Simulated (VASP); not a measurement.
## Sc: electric field gradients with PBE

Crystal: Sc.

```
CELL_PARAMETERS angstrom
0.00000 2.26297 2.26297
2.26297 0.00000 2.26297
2.26297 2.26297 0.00000
ATOMIC_POSITIONS crystal
Sc 0.00000 0.00000 0.00000
```

This isn't the form of Sc at room conditions, which is hcp.

```
Program                : VASP 6.6.1
Task                   : electric field gradients
Functional             : PBE
Potentials or basis    : VASP PAW PBE potentials, release 64 (Sc_sv)
Cutoff                 : 520 eV
k mesh                 : 13 × 13 × 13
Occupations            : fermi-dirac, width 0.03 eV
Spin                   : no spin polarisation
Dipole correction      : no
Further INCAR settings : ALGO = Normal; EDIFF = 1e-08; NBANDS = 12
```

```yaml
Pressure: 3.4 GPa
Band_gap_on_the_k_mesh: zero (an odd number of electrons rules out a gap without spin polarisation)
Largest_electric_field_gradient_by_atom: zero within the noise of the run
```

Levels at points of the mesh, in eV from the Fermi level:
```csv
k point,band 2,band 3,band 4,band 5,band 6,band 7,band 8,band 9
"(0.00, 0.00, 0.00)",-27.65,-27.65,-27.65,-5.31,1.66,1.66,1.66,3.16
```

Wall time 31 s on 1 thread of Intel Xeon 8259CL, on a shared host, peak memory 0.15 GiB.

Caveat: the cell stands under pressure.
